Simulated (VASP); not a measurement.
Set up this calculation in VASP 6.6.1, as the native input.

```
Task                   : single point
Functional             : r2SCAN
Potentials or basis    : VASP PAW PBE potentials, release 64 (Sn_d, Se)
Cutoff                 : 550 eV
k mesh                 : 6 × 6 × 6
Occupations            : fermi-dirac, width 0.02 eV
Spin                   : no spin polarisation
Dipole correction      : no
Further INCAR settings : ALGO = Normal; EDIFF = 1e-06; NBANDS = 20
```

SnSe2:

```
Sn Se
1.0
     0.00000    3.40686    3.40686
     3.40686    0.00000    3.40686
     3.40686    3.40686    0.00000
Sn Se
1 2
Direct
  0.00000 0.00000 0.00000
  0.25000 0.25000 0.25000
  0.75000 0.75000 0.75000
```

These files were run (other wordings do the same):

POSCAR

```
SnSe2
1.0
    0.0000000000      3.4068553633      3.4068553633
    3.4068553633      0.0000000000      3.4068553633
    3.4068553633      3.4068553633      0.0000000000
Sn Se
1 2
Direct
    0.0000000000      0.0000000000      0.0000000000
    0.2500000000      0.2500000000      0.2500000000
    0.7500000000      0.7500000000      0.7500000000
```

INCAR.step1

```
SYSTEM = SnSe2
PREC = Accurate
ENCUT = 550
ISMEAR = -1
SIGMA = 0.02
LREAL = .False.
LASPH = .True.
NELM = 120
NBANDS = 20
GGA = PE
ALGO = Normal
EDIFF = 1E-5
LWAVE = .True.
LCHARG = .False.
GGA_COMPAT = .False.
```

INCAR.step2

```
SYSTEM = SnSe2
PREC = Accurate
ENCUT = 550
EDIFF = 1E-6
ISMEAR = -1
SIGMA = 0.02
LREAL = .False.
LASPH = .True.
NELM = 120
ALGO = Normal
ISIF = 2
LWAVE = .False.
LCHARG = .True.
METAGGA = R2SCAN
LMIXTAU = .True.
LELF = .True.
LVHAR = .True.
NBANDS = 20
ISTART = 1
GGA_COMPAT = .False.
```

KPOINTS

```
Automatic mesh
0
Gamma
  6 6 6
  0 0 0
```

Potentials or basis: VASP PAW PBE potentials, release 64 (Sn_d, Se).

Command:

```console
$ cat potpaw_PBE.64/Sn_d/POTCAR potpaw_PBE.64/Se/POTCAR > POTCAR
$ cp INCAR.step1 INCAR
$ mpirun -np 1 vasp_std > vasp.out
$ cp INCAR.step2 INCAR
$ mpirun -np 1 vasp_std > vasp.out
```

It gave:

| Quantity | Value |
| --- | --- |
| Pressure | 0.0 GPa |
| Band gap on the k mesh | zero (bands 13 and 14 overlap by 1.82 eV) |

Caveat: the structure was generated, so it needn't be the stable form of SnSe2; the PAW data sets were made with another functional, which shifts forces and pressure a little; spin-orbit coupling is left out, which moves the levels of the heavy elements.

Run time: 2.2 min on 1 thread of Intel(R) Xeon(R) Processor (Emerald Rapids) (shared host), peak memory 0.27 GiB.
